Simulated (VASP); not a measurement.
ZnSe, 2 atoms in the cell. The structure is tetragonal, space group I-4m2 (No. 119). The conventional cell has a = 3.926 Å, b = 3.926 Å, c = 5.585 Å, α = 90.00°, β = 90.00°, γ = 90.00°. Zn (site symmetry -4m2) has 4 Se at 2.41 Å within 3.2 Å. Within 3.2 Å of Se (site symmetry -4m2) lie 4 Zn at 2.41 Å.  This cell differs from its parent crystal: strained cell.

```yaml
Program: VASP 6.6.1
Task: single point
Functional: LDA
Potentials_or_basis: VASP PAW LDA potentials, release 64 (Zn, Se)
Cutoff: 500 eV
k_mesh: 8 × 8 × 8
Occupations: gaussian, width 0.02 eV
Spin: no spin polarisation
Dipole_correction: no
Further_INCAR_settings: ALGO = Normal; EDIFF = 1e-06; NBANDS = 16
```

Potentials or basis: VASP PAW LDA potentials, release 64 (Zn, Se).

Run with:

```bash
$ cat potpaw_LDA.64/Zn/POTCAR potpaw_LDA.64/Se/POTCAR > POTCAR
$ mpirun -np 1 vasp_std > vasp.out
```

Hardware: 1 thread of Intel(R) Xeon(R) Processor (Emerald Rapids), on a shared host.

Task: How long does it take, and how much memory?

Result: Wall time 44 s on 1 thread of Intel(R) Xeon(R) Processor (Emerald Rapids), with other jobs on the host, peak memory 0.17 GiB. Counts: scf iterations 12, k points 59.
